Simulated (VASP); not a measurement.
# Tl: single point with PBE

Tl:

```
Tl
1.0
     0.00000    3.52432    3.52432
     3.52432    0.00000    3.52432
     3.52432    3.52432    0.00000
Tl
2
Cartesian
  3.5243 3.5243 3.5243
  5.2865 5.2865 5.2865
```

This isn't the form of Tl at room conditions, which is hcp.

```json
{
 "Program": "VASP 6.6.1",
 "Task": "single point",
 "Functional": "PBE",
 "Potentials or basis": "VASP PAW PBE potentials, release 64 (Tl_d)",
 "Cutoff": "520 eV",
 "k mesh": "4 × 4 × 4",
 "Occupations": "gaussian, width 0.1 eV",
 "Spin": "no spin polarisation"
}
```

| Property | Result |
| --- | --- |
| Pressure | 0.1 GPa |
| Band gap on the k mesh | zero (bands 13 and 14 overlap by 3.09 eV) |

Levels at points of the mesh, in eV from the Fermi level:
```
           k point  band 10  band 11  band 12  band 13  band 14  band 15
(0.00, 0.00, 0.00)   -11.39    -8.90    -1.51     2.02     2.02     2.02
(0.50, 0.00, 0.00)   -11.34    -7.44    -4.96     0.52     0.79     0.79
(0.50, 0.50, 0.00)   -11.30    -6.17    -6.17    -0.53    -0.53     2.00
```

It took 9 s on 1 thread of Intel(R) Xeon(R) 6975P-C (Granite Rapids), with other jobs on the host, peak memory 0.22 GiB.

Caveat: the k points lie up to 0.39 Å⁻¹ apart, too coarse for converged energies and pressures of a metal; spin-orbit coupling is left out, which moves the levels of the heavy elements.
